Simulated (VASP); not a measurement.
# AlGa3N2 (R-3m) in VASP: single point with PBE

Aim: the single point of AlGa3N2 with PBE.

Everything below comes from runs of VASP 6.6.1. Logs are shortened: lines on timing, memory, paths and dates and some standing lists are left out, and cuts for length are marked.

## Step 1: The cell of the first run

Symmetry: R-3m, No. 166, trigonal system. The conventional cell has a = 5.702 Å, b = 5.702 Å, c = 13.631 Å, α = 90.00°, β = 90.00°, γ = 120.00°. Within 3.8 Å of Al (site symmetry -3m) lie 6 Ga at 2.85 Å and 6 N at 3.69 Å. Ga (site symmetry 2/m) has 2 N at 2.35 Å and 4 Ga at 2.85 Å and 2 Al at 2.85 Å within 3.1 Å. Within 1.6 Å of N (site symmetry 3m) lie 1 N at 1.19 Å.

The cell was generated, and may not be a known phase.

## Step 2: Single point, PBE

The input, INCAR:

```
  PREC = Accurate
  ENCUT = 600
  EDIFF = 1E-6
  ISMEAR = 0
  SIGMA = 0.15
  LREAL = False
  LASPH = True
  NELM = 120
  ALGO = Normal
  ISIF = 2
  LWAVE = False
  LCHARG = False
  GGA = PE
  NBANDS = 35
  GGA_COMPAT = False
```

The input, KPOINTS:

```
Automatic mesh
0
Gamma
  3 3 3
```

The input, POSCAR:

```
AlGa3N2
1.0
    2.8510353912      1.6460460506      4.5437479993
   -2.8510353912      1.6460460506      4.5437479993
    0.0000000000     -3.2920921011      4.5437479993
Al Ga N
1 3 2
Direct
    0.0000000000      0.0000000000      0.0000000000
    0.5000000000      0.5000000000      0.0000000000
    0.0000000000      0.5000000000      0.5000000000
    0.5000000000      0.0000000000      0.5000000000
    0.5438137427      0.5438137427      0.5438137427
    0.4561862573      0.4561862573      0.4561862573
```

Potentials or basis: VASP PAW PBE potentials, release 64 (Al, Ga_d, N).

Started as:

```console
$ cat potpaw_PBE.64/Al/POTCAR potpaw_PBE.64/Ga_d/POTCAR potpaw_PBE.64/N/POTCAR > POTCAR
$ mpirun -np 1 vasp_std > vasp.out
```

OUTCAR:

```text
PREC = Accurate
   ENCUT = 600
   EDIFF = 1E-6
   ISMEAR = 0
   LREAL = False
   LASPH = True
   NELM = 120
   ISIF = 2
   GGA = PE

 ion  position               nearest neighbor table
   1  0.000  0.000  0.000-   3 2.85   4 2.85   3 2.85   4 2.85   2 2.85   2 2.85
   2  0.500  0.500  0.000-   5 2.35   6 2.35   3 2.85   4 2.85   4 2.85   3 2.85   1 2.85   1 2.85

   3  0.000  0.500  0.500-   5 2.35   6 2.35   1 2.85   2 2.85   1 2.85   2 2.85   4 2.85   4 2.85

   4  0.500  0.000  0.500-   5 2.35   6 2.35   1 2.85   2 2.85   2 2.85   1 2.85   3 2.85   3 2.85

   5  0.544  0.544  0.544-   6 1.19   2 2.35   4 2.35   3 2.35
   6  0.456  0.456  0.456-   5 1.19   2 2.35   4 2.35   3 2.35

  LATTYP: Found a trigonal (rhomboedric) cell.
 ALAT       =     5.6110174018
 COS(alpha) =     0.4836407262

  Lattice vectors:

 A1 = (   2.8510353912,   1.6460460506,   4.5437479993)
 A2 = (  -2.8510353912,   1.6460460506,   4.5437479993)
 A3 = (   0.0000000000,  -3.2920921011,   4.5437479993)

Analysis of symmetry for initial positions (statically):
=====================================================================
 Subroutine PRICEL returns:
 Original cell was already a primitive cell.

 Routine SETGRP: Setting up the symmetry group for a
 trigonal (rhombohedral) supercell.

 Subroutine GETGRP returns: Found 12 space group operations
 (whereof 12 operations were pure point group operations)
 out of a pool of 12 trial point group operations.

The static configuration has the point symmetry D_3d.

Analysis of symmetry for dynamics (positions and initial velocities):
=====================================================================
 Subroutine PRICEL returns:
 Original cell was already a primitive cell.

 Routine SETGRP: Setting up the symmetry group for a
 trigonal (rhombohedral) supercell.

 Subroutine GETGRP returns: Found 12 space group operations
 (whereof 12 operations were pure point group operations)
 out of a pool of 12 trial point group operations.

The dynamic configuration has the point symmetry D_3d.

 Subroutine INISYM returns: Found 12 space group operations
 (whereof 12 operations are pure point group operations),
 and found     1 'primitive' translations

----------------------------------------------------------------------------------------

                                     Primitive cell

  volume of cell :     127.9411

  direct lattice vectors                    reciprocal lattice vectors
     2.851035391  1.646046051  4.543747999     0.175374884  0.101252736  0.073360876
    -2.851035391  1.646046051  4.543747999    -0.175374884  0.101252736  0.073360876
     0.000000000 -3.292092101  4.543747999     0.000000000 -0.202505473  0.073360876

  length of vectors
     5.611017402  5.611017402  5.611017402     0.215384040  0.215384040  0.215384040

  position of ions in fractional coordinates (direct lattice)
     0.000000000  0.000000000  0.000000000
     0.500000000  0.500000000  0.000000000
     0.000000000  0.500000000  0.500000000
     0.500000000  0.000000000  0.500000000
     0.543813743  0.543813743  0.543813743
     0.456186257  0.456186257  0.456186257

  ion indices of the primitive-cell ions
   primitive index   ion index
                 1           1
                 2           2
                 3           3
                 4           4
                 5           5
                 6           6

----------------------------------------------------------------------------------------

 KPOINTS: Automatic mesh

Automatic generation of k-mesh.
 Grid dimensions read from file:
 generate k-points for:    3    3    3

 Generating k-lattice:

  Cartesian coordinates                     Fractional coordinates (reciprocal lattice)
     0.058458295  0.033750912  0.024453625     0.333333333 -0.000000000  0.000000000
    -0.058458295  0.033750912  0.024453625    -0.000000000  0.333333333  0.000000000
     0.000000000 -0.067501824  0.024453625    -0.000000000 -0.000000000  0.333333333

  Length of vectors
     0.071794680  0.071794680  0.071794680

  Shift w.r.t. Gamma in fractional coordinates (k-lattice)
     0.000000000  0.000000000  0.000000000

 Subroutine IBZKPT returns following result:
 ===========================================

 Found      6 irreducible k-points:

 Following reciprocal coordinates:
            Coordinates               Weight
  0.000000  0.000000  0.000000      1.000000
  0.333333  0.000000 -0.000000      6.000000
  0.333333  0.333333 -0.000000      6.000000
 -0.333333  0.333333  0.000000      6.000000
  0.333333  0.333333  0.333333      2.000000
 -0.333333  0.333333  0.333333      6.000000
   k-points           NKPTS =      6   k-points in BZ     NKDIM =      6   number of bands    NBANDS=     35
   number of dos      NEDOS =    301   number of ions     NIONS =      6
   total plane-waves  NPLWV = 110592
   dimension x,y,z NGX =    48 NGY =   48 NGZ =   48
   dimension x,y,z NGXF=    96 NGYF=   96 NGZF=   96
   ions per type =               1   3   2
   NGX,Y,Z   is equivalent  to a cutoff of  14.22, 14.22, 14.22 a.u.
   NGXF,Y,Z  is equivalent  to a cutoff of  28.44, 28.44, 28.44 a.u.
 SYSTEM =  unknown system
   PREC   = accura    normal or accurate (medium, high low for compatibility)
   ISTART =      0    job   : 0-new  1-cont  2-samecut
   ICHARG =      2    charge: 1-file 2-atom 10-const
   ISPIN  =      1    spin polarized calculation?
   LNONCOLLINEAR =      F non collinear calculations
   LSORBIT =      F    spin-orbit coupling
   LASPH  =      T    aspherical Exc in radial PAW
   ENCUT  =  600.0 eV  44.10 Ry    6.64 a.u.  11.21 11.21 11.21*2*pi/ulx,y,z
   NELM   =    120;   NELMIN=  2; NELMDL= -5     # of ELM steps
   EDIFF  = 0.1E-05   stopping-criterion for ELM
   LREAL  =      F    real-space projection
[... 7 lines left out ...]
   TEBEG  =    0.0;   TEEND  =   0.0 temperature during run
   PSTRESS=    0.0 pullay stress
   NELECT =      52.0000    total number of electrons
   NUPDOWN=      -1.0000    fix difference up-down
   EMIN   =  10.00;   EMAX   =-10.00  energy-range for DOS
   EFERMI =   0.00;   METHOD = LEGACY
   ISMEAR =     0;   SIGMA  =   0.15  broadening in eV -4-tet -1-fermi 0-gaus
   EFERMI_NEDOS =   21; number of points for ismear=-14 and -15
   IALGO  =     38    algorithm
   IMIX   =      4    mixing-type and parameters
     AMIX     =   0.40;   BMIX     =  1.00
     AMIX_MAG =   1.60;   BMIX_MAG =  1.00
  volume/ion in A,a.u.               =      21.32       143.90
  Fermi-wavevector in a.u.,A,eV,Ry     =   1.212661  2.291596 20.007988  1.470546
  Thomas-Fermi vector in A             =   2.348137
   LORBIT       =      0    0 simple, 1 ext, 2 COOP (PROOUT), +10 PAW based schemes
   GGA     = PE    functional components
   LHFCALC =     F    Hartree Fock is set to
   AEXX    =    0.0000 exact exchange contribution
   IVDW    =     0    specifies the selected vdW correction
   LEPSILON=     F    determine dielectric tensor
   LRPA    =     F    only Hartree local field effects (RPA)
 non-spin polarized calculation
 Gauss-broadening in eV      SIGMA  =   0.15
  energy-cutoff  :      600.00
  volume of cell :      127.94
 maximum number of plane-waves:      4299
 NGX is ok and might be reduce to    48

 number of electron      52.0000001 magnetization

 Free energy of the ion-electron system (eV)
  ---------------------------------------------------
  ext. energy  EPLUGINS =         0.00000000
  ---------------------------------------------------
  free energy    TOTEN  =       -25.57634476 eV

  energy without entropy =      -25.52096998  energy(sigma->0) =      -25.54865737

 E-fermi :   3.0630     XC(G=0):  -8.8476

 val. band max:        2.9733502097   @ k =   0.3333   0.0000  -0.0000
 cond. band min:       3.0732124438   @ k =  -0.3333   0.3333   0.3333
 fundamental gap:      0.0998622340
 Fermi energy:         3.0629928595

 k-point     1 :       0.0000    0.0000    0.0000
  band No.  band energies     occupation
      1     -19.1805      2.00000
      2     -11.9455      2.00000
      3     -11.8230      2.00000
      4     -11.8230      2.00000
      5     -11.8172      2.00000
      6     -11.7437      2.00000
[... 27 lines left out ...]
     34       7.7468      0.00000
     35       8.5603      0.00000

 k-point     2 :       0.3333    0.0000   -0.0000
  band No.  band energies     occupation
      1     -19.1739      2.00000
      2     -11.8853      2.00000
      3     -11.8134      2.00000
      4     -11.7790      2.00000
      5     -11.7537      2.00000
      6     -11.7456      2.00000
[... 27 lines left out ...]
     34       7.2996      0.00000
     35       8.1170      0.00000

 k-point     3 :       0.3333    0.3333   -0.0000
  band No.  band energies     occupation
      1     -19.1680      2.00000
      2     -11.9337      2.00000
      3     -11.8264      2.00000
      4     -11.7872      2.00000
      5     -11.7454      2.00000
      6     -11.7280      2.00000
[... 27 lines left out ...]
     34       8.9150      0.00000
     35       9.2484      0.00000

 k-point     4 :      -0.3333    0.3333    0.0000
  band No.  band energies     occupation
      1     -19.1676      2.00000
      2     -11.8696      2.00000
      3     -11.7855      2.00000
      4     -11.7676      2.00000
      5     -11.7588      2.00000
      6     -11.7486      2.00000
[... 27 lines left out ...]
     34       8.8443      0.00000
     35       9.0144      0.00000

 k-point     5 :       0.3333    0.3333    0.3333
  band No.  band energies     occupation
      1     -19.1627      2.00000
      2     -12.0375      2.00000
      3     -11.8592      2.00000
      4     -11.8228      2.00000
      5     -11.8228      2.00000
      6     -11.7447      2.00000
[... 27 lines left out ...]
     34      10.2082      0.00000
     35      10.2233      0.00000

 k-point     6 :      -0.3333    0.3333    0.3333
  band No.  band energies     occupation
      1     -19.1620      2.00000
      2     -11.9808      2.00000
      3     -11.8322      2.00000
      4     -11.7842      2.00000
      5     -11.7447      2.00000
      6     -11.7341      2.00000
[... 27 lines left out ...]
     34       8.6095      0.00000
     35       8.6589      0.00000

------------------------ aborting loop because EDIFF is reached ----------------------------------------

  FORCE on cell =-STRESS in cart. coord.  units (eV):
  Direction    XX          YY          ZZ          XY          YZ          ZX
  --------------------------------------------------------------------------------------
  -------------------------------------------------------------------------------------
  Total        0.3449917      0.3449917      0.5641171      0.0000000      0.0000000      0.0000000
  in kB        4.3202528      4.3202528      7.0643106      0.0000000      0.0000000      0.0000000
  external PRESSURE =       5.2349387 kB  Pullay stress =       0.0000000 kB

 VOLUME and BASIS-vectors are now :
 -----------------------------------------------------------------------------
  energy-cutoff  :      600.00
  volume of cell :      127.94
      direct lattice vectors                 reciprocal lattice vectors
     2.851035391  1.646046051  4.543747999     0.175374884  0.101252736  0.073360876
    -2.851035391  1.646046051  4.543747999    -0.175374884  0.101252736  0.073360876
     0.000000000 -3.292092101  4.543747999     0.000000000 -0.202505473  0.073360876

 POSITION                                       TOTAL-FORCE (eV/Angst)
 -----------------------------------------------------------------------------------
      0.00000      0.00000      0.00000         0.000000     -0.000000      0.000000
      0.00000      1.64605      4.54375         0.000000     -0.000000      0.000000
     -1.42552     -0.82302      4.54375         0.000000     -0.000000      0.000000
      1.42552     -0.82302      4.54375        -0.000000     -0.000000     -0.000000
      0.00000      0.00000      7.41286         0.000000      0.000000      0.398645
      0.00000      0.00000      6.21839         0.000000     -0.000000     -0.398645
 -----------------------------------------------------------------------------------
    total drift:                                0.000000      0.000000     -0.000000

  FREE ENERGIE OF THE ION-ELECTRON SYSTEM (eV)
  ---------------------------------------------------
  free  energy   TOTEN  =       -25.5763447608 eV

  energy  without entropy=      -25.5209699842  energy(sigma->0) =      -25.54865737
```

Run time: 70 s. Hardware: 1 thread of Intel Xeon 8481C, shared host; peak memory 0.32 GiB.

What came out:

- Free energy: -25.5763 eV
- Pressure: 0.5 GPa
- Largest force: 0.399 eV/Å
- Band gap on the k mesh: zero (bands 26 and 27 overlap by 1.31 eV)

Forces in eV/Å, atoms in the order of the input:
```
Al   0.000  0.000  0.000
Ga   0.000  0.000  0.000
Ga   0.000  0.000  0.000
Ga   0.000  0.000  0.000
N    0.000  0.000  0.399
N    0.000  0.000 -0.399
```

Stress tensor (GPa, compression positive):
```
0.43 0.00 0.00
0.00 0.43 0.00
0.00 0.00 0.71
```

Levels at points of the mesh, in eV from the Fermi level:
```csv
k point,band 24,band 25,band 26,band 27,band 28,band 29
"(0.00, 0.00, 0.00)",-2.12,-2.12,-1.59,-0.70,1.47,2.22
```

Caveat: the k points lie up to 0.45 Å⁻¹ apart, too coarse for converged energies and pressures of a metal; the standard files for N, O and F lose accuracy on very short bonds.

The gap in the log of VASP goes by the Fermi energy; the results here count the filled bands.